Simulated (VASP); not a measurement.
A run of VASP 6.6.1:

The input POSCAR:

```
Ba3AsN
1.0
    5.4875850000      0.0000000000      0.0000000000
    0.0000000000      5.4875850000      0.0000000000
    0.0000000000      0.0000000000      5.4875850000
Ba As N
3 1 1
Direct
    0.0000000000      0.5000000000      0.5000000000
    0.5000000000      0.0000000000      0.5000000000
    0.5000000000      0.5000000000      0.0000000000
    0.0000000000      0.0000000000      0.0000000000
    0.5000000000      0.5000000000      0.5000000000
```

The input INCAR.step1:

```
SYSTEM = Ba3AsN
ALGO = Normal
EDIFF = 1E-5
ENCUT = 660
GGA = PE
GGA_COMPAT = .FALSE.
ISMEAR = 0
LASPH = .TRUE.
LCHARG = .FALSE.
LREAL = .FALSE.
LWAVE = .TRUE.
NBANDS = 28
NELM = 120
PREC = Accurate
SIGMA = 0.01
```

The input INCAR.step2:

```
SYSTEM = Ba3AsN
ALGO = Normal
EDIFF = 1E-6
ENCUT = 660
GGA_COMPAT = .FALSE.
ISIF = 2
ISMEAR = 0
ISTART = 1
LASPH = .TRUE.
LCHARG = .FALSE.
LMIXTAU = .TRUE.
LREAL = .FALSE.
LWAVE = .FALSE.
METAGGA = R2SCAN
NBANDS = 28
NELM = 120
PREC = Accurate
SIGMA = 0.01
```

KPOINTS

```
k-points
0
G
  4 4 4
  0 0 0
```

Potentials or basis: VASP PAW PBE potentials, release 64 (Ba_sv, As, N).

The run is started by

```sh
$ cat potpaw_PBE.64/Ba_sv/POTCAR potpaw_PBE.64/As/POTCAR potpaw_PBE.64/N/POTCAR > POTCAR
$ cp INCAR.step1 INCAR
$ mpirun -np 1 vasp_std > vasp.out
$ cp INCAR.step2 INCAR
$ mpirun -np 1 vasp_std > vasp.out
```

Hardware: 1 thread of Intel(R) Xeon(R) Processor (Emerald Rapids) (shared host).

Question: Estimate the wall time of this run.

Answer: Wall time 5.9 min on 1 thread of Intel(R) Xeon(R) Processor (Emerald Rapids), with other jobs on the host, peak memory 0.4 GiB. Counts: k points 10.
